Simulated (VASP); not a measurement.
# Ru (P-3m1) in VASP: notebook

Runs on Ru. Level: PBE. Tasks: single point.

All numbers are computed with VASP 6.6.1; they aren't measurements. Logs are shortened: lines on timing, memory, paths and dates and some standing lists are left out, and cuts for length are marked.

## Step 1: The cell of the first run

The structure is trigonal, space group P-3m1 (No. 164). The conventional cell has a = 2.720 Å, b = 2.720 Å, c = 4.297 Å, α = 90.00°, β = 90.00°, γ = 120.00°. Ru (site symmetry 3m) has 12 Ru at 2.31 to 3.04 Å within 3.1 Å.

## Step 2: Single point, PBE (atom 1 (Ru) moved by (+0.000, -0.450) A along x and z)

INCAR reads:

```
ALGO     = Fast           # electronic algorithm
EDIFF    = 1E-6           # SCF threshold, eV
ENCUT    = 520            # plane-wave cutoff, eV
GGA      = PE             # functional
ISIF     = 2              # what is computed and relaxed
ISMEAR   = 0              # smearing method
LASPH    = T              # aspherical terms in the spheres
LCHARG   = F              # write CHGCAR
LREAL    = F              # projectors in reciprocal space
LWAVE    = F              # write WAVECAR
NBANDS   = 21             # bands
NELM     = 60             # most SCF steps
PREC     = Accurate       # precision mode
SIGMA    = 0.15           # smearing width, eV
```

KPOINTS reads:

```
k-points
0
Gamma
  24 24 14
```

POSCAR reads:

```
Ru
1.0
    2.7200250909      0.0000000000      0.0000000000
   -1.3600125454      2.3556108276      0.0000000000
    0.0000000000      0.0000000000      4.2967694965
Ru
2
Direct
    0.3333333333      0.6666666667      0.1452701558
    0.6666666667      0.3333333333      0.7500000000
```

Potentials or basis: VASP PAW PBE potentials, release 64 (Ru_pv).

The run is started by

```console
$ cat potpaw_PBE.64/Ru_pv/POTCAR > POTCAR
$ mpirun -np 1 vasp_std > vasp.out
```

OUTCAR:

```text
EDIFF = 1E-6
   ENCUT = 520
   GGA = PE
   ISIF = 2
   ISMEAR = 0
   LASPH = T
   LREAL = F
   NELM = 60
   PREC = Accurate

 ion  position               nearest neighbor table
   1  0.333  0.667  0.145-   2 2.31   2 2.31   2 2.31   2 3.04   2 3.04   2 3.04
   2  0.667  0.333  0.750-   1 2.31   1 2.31   1 2.31   1 3.04   1 3.04   1 3.04

  LATTYP: Found a hexagonal cell.
 ALAT       =     2.7200250909
 C/A-ratio  =     1.5796800959

  Lattice vectors:

 A1 = (   2.7200250909,   0.0000000000,   0.0000000000)
 A2 = (  -1.3600125454,   2.3556108276,   0.0000000000)
 A3 = (   0.0000000000,   0.0000000000,   4.2967694965)

Analysis of symmetry for initial positions (statically):
=====================================================================
 Subroutine PRICEL returns:
 Original cell was already a primitive cell.

 Routine SETGRP: Setting up the symmetry group for a
 hexagonal supercell.

 Subroutine GETGRP returns: Found 12 space group operations
 (whereof  6 operations were pure point group operations)
 out of a pool of 24 trial point group operations.

The static configuration has the point symmetry C_3v.
 The point group associated with its full space group is D_3d.

Analysis of symmetry for dynamics (positions and initial velocities):
=====================================================================
 Subroutine PRICEL returns:
 Original cell was already a primitive cell.

 Routine SETGRP: Setting up the symmetry group for a
 hexagonal supercell.

 Subroutine GETGRP returns: Found 12 space group operations
 (whereof  6 operations were pure point group operations)
 out of a pool of 24 trial point group operations.

The dynamic configuration has the point symmetry C_3v.
 The point group associated with its full space group is D_3d.

 Subroutine INISYM returns: Found 12 space group operations
 (whereof  6 operations are pure point group operations),
 and found     1 'primitive' translations

----------------------------------------------------------------------------------------

                                     Primitive cell

  volume of cell :      27.5308

  direct lattice vectors                    reciprocal lattice vectors
     2.720025091  0.000000000  0.000000000     0.367643667  0.212259170  0.000000000
    -1.360012545  2.355610828  0.000000000     0.000000000  0.424518341  0.000000000
     0.000000000  0.000000000  4.296769496     0.000000000  0.000000000  0.232732987

  length of vectors
     2.720025091  2.720025091  4.296769496     0.424518341  0.424518341  0.232732987

  position of ions in fractional coordinates (direct lattice)
     0.333333333  0.666666667  0.145270156
     0.666666667  0.333333333  0.750000000

  ion indices of the primitive-cell ions
   primitive index   ion index
                 1           1
                 2           2

----------------------------------------------------------------------------------------

 KPOINTS: k-points

Automatic generation of k-mesh.
 Grid dimensions read from file:
 generate k-points for:   24   24   14

 Generating k-lattice:

  Cartesian coordinates                     Fractional coordinates (reciprocal lattice)
     0.015318486  0.008844132  0.000000000     0.041666667 -0.000000000  0.000000000
     0.000000000  0.017688264  0.000000000     0.000000000  0.041666667  0.000000000
     0.000000000  0.000000000  0.016623785     0.000000000  0.000000000  0.071428571

  Length of vectors
     0.017688264  0.017688264  0.016623785

  Shift w.r.t. Gamma in fractional coordinates (k-lattice)
     0.000000000  0.000000000  0.000000000

 Subroutine IBZKPT returns following result:
 ===========================================

 Found    776 irreducible k-points:

 Following reciprocal coordinates:
            Coordinates               Weight
  0.000000  0.000000  0.000000      1.000000
  0.041667  0.000000  0.000000      6.000000
  0.083333  0.000000  0.000000      6.000000
  0.125000 -0.000000  0.000000      6.000000
  0.166667  0.000000  0.000000      6.000000
  0.208333  0.000000  0.000000      6.000000
[... 16 lines left out ...]
  0.416667  0.041667  0.000000     12.000000
  0.458333  0.041667  0.000000     12.000000
 [... further k-points ...]
   k-points           NKPTS =    776   k-points in BZ     NKDIM =    776   number of bands    NBANDS=     21
   number of dos      NEDOS =    301   number of ions     NIONS =      2
   total plane-waves  NPLWV =  12800
   dimension x,y,z NGX =    20 NGY =   20 NGZ =   32
   dimension x,y,z NGXF=    40 NGYF=   40 NGZF=   64
   ions per type =               2
   NGX,Y,Z   is equivalent  to a cutoff of  12.22, 12.22, 12.38 a.u.
   NGXF,Y,Z  is equivalent  to a cutoff of  24.45, 24.45, 24.76 a.u.
 SYSTEM =  unknown system
   PREC   = accura    normal or accurate (medium, high low for compatibility)
   ISTART =      0    job   : 0-new  1-cont  2-samecut
   ICHARG =      2    charge: 1-file 2-atom 10-const
   ISPIN  =      1    spin polarized calculation?
   LNONCOLLINEAR =      F non collinear calculations
   LSORBIT =      F    spin-orbit coupling
   LASPH  =      T    aspherical Exc in radial PAW
   ENCUT  =  520.0 eV  38.22 Ry    6.18 a.u.   5.06  5.06  7.99*2*pi/ulx,y,z
   NELM   =     60;   NELMIN=  2; NELMDL= -5     # of ELM steps
   EDIFF  = 0.1E-05   stopping-criterion for ELM
   LREAL  =      F    real-space projection
   EDIFFG = 0.1E-04   stopping-criterion for IOM
   NSW    =      0    number of steps for IOM
   IBRION =     -1    ionic relax: 0-MD 1-quasi-New 2-CG
   NFREE  =      0    steps in history (QN), initial steepest desc. (CG)
   ISIF   =      2    stress and relaxation
   ISYM   =      2    0-nonsym 1-usesym 2-fastsym
   POTIM  = 0.5000    time-step for ionic-motion
   TEBEG  =    0.0;   TEEND  =   0.0 temperature during run
   PSTRESS=    0.0 pullay stress
   NELECT =      28.0000    total number of electrons
   NUPDOWN=      -1.0000    fix difference up-down
   EMIN   =  10.00;   EMAX   =-10.00  energy-range for DOS
   EFERMI =   0.00;   METHOD = LEGACY
   ISMEAR =     0;   SIGMA  =   0.15  broadening in eV -4-tet -1-fermi 0-gaus
   EFERMI_NEDOS =   21; number of points for ismear=-14 and -15
   IALGO  =     68    algorithm
   IMIX   =      4    mixing-type and parameters
     AMIX     =   0.40;   BMIX     =  1.00
     AMIX_MAG =   1.60;   BMIX_MAG =  1.00
  volume/ion in A,a.u.               =      13.77        92.89
  Fermi-wavevector in a.u.,A,eV,Ry     =   1.646347  3.111144 36.878020  2.710458
  Thomas-Fermi vector in A             =   2.735990
   LORBIT       =      0    0 simple, 1 ext, 2 COOP (PROOUT), +10 PAW based schemes
   GGA     = PE    functional components
   LHFCALC =     F    Hartree Fock is set to
   AEXX    =    0.0000 exact exchange contribution
   IVDW    =     0    specifies the selected vdW correction
   LEPSILON=     F    determine dielectric tensor
   LRPA    =     F    only Hartree local field effects (RPA)
 non-spin polarized calculation
 RMM-DIIS sequential band-by-band and
 Gauss-broadening in eV      SIGMA  =   0.15
  energy-cutoff  :      520.00
  volume of cell :       27.53
 maximum number of plane-waves:       762
   NGX = 11   NGY = 11   NGZ = 15

 number of electron      28.0000008 magnetization

 Free energy of the ion-electron system (eV)
  ---------------------------------------------------
  ext. energy  EPLUGINS =         0.00000000
  ---------------------------------------------------
  free energy    TOTEN  =       -16.92501400 eV

  energy without entropy =      -16.89542734  energy(sigma->0) =      -16.91022067

 E-fermi :  12.8735     XC(G=0): -13.8943

 val. band max:       12.8734525849   @ k =   0.0417   0.0417   0.5000
 cond. band min:      12.8735787129   @ k =   0.3750   0.0417   0.0000
 fundamental gap:      0.0001261280
 Fermi energy:        12.8735142453

 k-point     1 :       0.0000    0.0000    0.0000
  band No.  band energies     occupation
      1     -31.3589      2.00000
      2     -30.3097      2.00000
      3     -30.3097      2.00000
      4     -29.8453      2.00000
      5     -29.8453      2.00000
      6     -29.6936      2.00000
[... 13 lines left out ...]
     20      23.1925      0.00000
     21      23.1940      0.00000

 k-point     2 :       0.0417    0.0000    0.0000
  band No.  band energies     occupation
      1     -31.3549      2.00000
      2     -30.3303      2.00000
      3     -30.3154      2.00000
      4     -29.8553      2.00000
      5     -29.8456      2.00000
      6     -29.6896      2.00000
[... 13 lines left out ...]
     20      23.1925      0.00000
     21      23.1939      0.00000

 k-point     3 :       0.0833    0.0000    0.0000
  band No.  band energies     occupation
      1     -31.3433      2.00000
      2     -30.3881      2.00000
      3     -30.3319      2.00000
      4     -29.8842      2.00000
      5     -29.8464      2.00000
      6     -29.6802      2.00000
[... 13 lines left out ...]
     20      23.1925      0.00000
     21      23.1940      0.00000

 k-point     4 :       0.1250   -0.0000    0.0000
  band No.  band energies     occupation
      1     -31.3255      2.00000
      2     -30.4741      2.00000
      3     -30.3575      2.00000
      4     -29.9287      2.00000
      5     -29.8483      2.00000
      6     -29.6714      2.00000
[... 13 lines left out ...]
     20      23.1925      0.00000
     21      23.1941      0.00000

 k-point     5 :       0.1667    0.0000    0.0000
  band No.  band energies     occupation
      1     -31.3038      2.00000
      2     -30.5786      2.00000
      3     -30.3899      2.00000
      4     -29.9829      2.00000
      5     -29.8515      2.00000
      6     -29.6688      2.00000
[... 13 lines left out ...]
     20      23.1925      0.00000
     21      23.1944      0.00000
[... 382 lines left out ...]
     20      23.1916      0.00000
     21      23.6469      0.00000

 k-point    22 :       0.3750    0.0417    0.0000
  band No.  band energies     occupation
      1     -31.2517      2.00000
      2     -31.1278      2.00000
      3     -30.5896      2.00000
      4     -30.1343      2.00000
      5     -29.8937      2.00000
      6     -29.8212      2.00000
[... 13 lines left out ...]
     20      23.1914      0.00000
     21      23.8690      0.00000

 k-point    23 :       0.4167    0.0417    0.0000
  band No.  band energies     occupation
      1     -31.2641      2.00000
      2     -31.1718      2.00000
      3     -30.6065      2.00000
      4     -30.1163      2.00000
      5     -29.8982      2.00000
      6     -29.8624      2.00000
[... 13 lines left out ...]
     20      24.1865      0.00000
     21      25.8629      0.00000

 k-point    24 :       0.4583    0.0417    0.0000
  band No.  band energies     occupation
      1     -31.2741      2.00000
      2     -31.1917      2.00000
      3     -30.6151      2.00000
      4     -30.0997      2.00000
      5     -29.8998      2.00000
      6     -29.8910      2.00000
[... 13 lines left out ...]
     20      24.3546      0.00000
     21      25.5876      0.00000

 [... further k-points ...]

------------------------ aborting loop because EDIFF is reached ----------------------------------------

  FORCE on cell =-STRESS in cart. coord.  units (eV):
  Direction    XX          YY          ZZ          XY          YZ          ZX
  --------------------------------------------------------------------------------------
  -------------------------------------------------------------------------------------
  Total        4.1571700      4.1571700     11.4754661      0.0000000      0.0000000      0.0000000
  in kB      241.9300723    241.9300723    667.8245941      0.0000000      0.0000000      0.0000000
  external PRESSURE =     383.8949129 kB  Pullay stress =       0.0000000 kB

 VOLUME and BASIS-vectors are now :
 -----------------------------------------------------------------------------
  energy-cutoff  :      520.00
  volume of cell :       27.53
      direct lattice vectors                 reciprocal lattice vectors
     2.720025091  0.000000000  0.000000000     0.367643667  0.212259170  0.000000000
    -1.360012545  2.355610828  0.000000000     0.000000000  0.424518341  0.000000000
     0.000000000  0.000000000  4.296769496     0.000000000  0.000000000  0.232732987

 POSITION                                       TOTAL-FORCE (eV/Angst)
 -----------------------------------------------------------------------------------
     -0.00000      1.57041      0.62419         0.000000     -0.000000      8.430258
      1.36001      0.78520      3.22258        -0.000000      0.000000     -8.430258
 -----------------------------------------------------------------------------------
    total drift:                                0.000000      0.000000     -0.000051

  FREE ENERGIE OF THE ION-ELECTRON SYSTEM (eV)
  ---------------------------------------------------
  free  energy   TOTEN  =       -16.9250139963 eV

  energy  without entropy=      -16.8954273387  energy(sigma->0) =      -16.91022067
```

It took 2.7 min on 1 thread of AMD EPYC 9R45 (Zen 5), shared host; peak memory 0.4 GiB.

Results:

| Property | Result |
| --- | --- |
| Free energy | -16.9250 eV |
| Pressure | 38.4 GPa |
| Largest force | 8.430 eV/Å |
| Band gap on the k mesh | zero (bands 14 and 15 overlap by 2.21 eV) |

Forces in eV/Å, atoms in the order of the input:
```
Ru   0.000  0.000  8.430
Ru   0.000  0.000 -8.430
```

Stress tensor (GPa, compression positive):
```
24.19  0.00  0.00
 0.00 24.19  0.00
 0.00  0.00 66.78
```

Caveat: the cell differs from its parent crystal (atom 1 (Ru) moved by (+0.000, -0.450) A along x and z); the stress differs along the axes, from 24 to 67 GPa; forces of over 1 eV/Å act on the atoms, so gaps and moduli don't describe the material at rest.

## Step 3: Single point, PBE (atom 1 (Ru) moved by (+0.000, -0.225) A along x and z)

INCAR reads:

```
PREC = Accurate
ENCUT = 520
EDIFF = 1E-7
ISMEAR = 0
SIGMA = 0.15
LREAL = False
LASPH = True
NELM = 80
ALGO = Fast
ISIF = 2
LWAVE = False
LCHARG = False
GGA = PE
NBANDS = 21
```

KPOINTS reads:

```
Automatic mesh
0
Gamma
  24 24 14
```

POSCAR: that of step 2 with these lines changed.

```diff
@@ -8,3 +8,3 @@
 Direct
-    0.3333333333      0.6666666667      0.1452701558
+    0.3333333333      0.6666666667      0.1976350779
     0.6666666667      0.3333333333      0.7500000000
```

Potentials or basis: VASP PAW PBE potentials, release 64 (Ru_pv).

The run is started by

```console
$ cat potpaw_PBE.64/Ru_pv/POTCAR > POTCAR
$ mpirun -np 1 vasp_std > vasp.out
```

Run time: 4.2 min. Hardware: 1 thread of AMD EPYC 9R45 (Zen 5), shared host; peak memory 0.39 GiB.

It converged, with:

| Property | Result |
| --- | --- |
| Free energy | -18.1567 eV |
| Pressure | 9.2 GPa |
| Largest force | 3.055 eV/Å |
| Band gap on the k mesh | zero (bands 14 and 15 overlap by 2.68 eV) |

Forces in eV/Å, atoms in the order of the input:
```
Ru   0.000  0.000  3.055
Ru   0.000  0.000 -3.055
```

Stress tensor (GPa, compression positive):
```
 5.11  0.00  0.00
 0.00  5.11  0.00
 0.00  0.00 17.25
```

Levels at points of the mesh, in eV from the Fermi level:
| k point | band 12 | band 13 | band 14 | band 15 | band 16 | band 17 |
| --- | --- | --- | --- | --- | --- | --- |
| (0.00, 0.00, 0.00) | -2.51 | -2.37 | -1.04 | -1.04 | 1.28 | 1.28 |
| (0.50, 0.00, 0.00) | -1.80 | -1.43 | 1.22 | 1.57 | 2.07 | 3.92 |
| (0.00, 0.00, 0.50) | -2.99 | -2.99 | -1.67 | 0.14 | 0.14 | 1.02 |
| (0.50, 0.00, 0.50) | -0.22 | 0.21 | 0.54 | 1.36 | 1.72 | 2.62 |

Caveat: the cell differs from its parent crystal (atom 1 (Ru) moved by (+0.000, -0.225) A along x and z); the stress differs along the axes, from 5 to 17 GPa; forces of over 1 eV/Å act on the atoms, so gaps and moduli don't describe the material at rest.
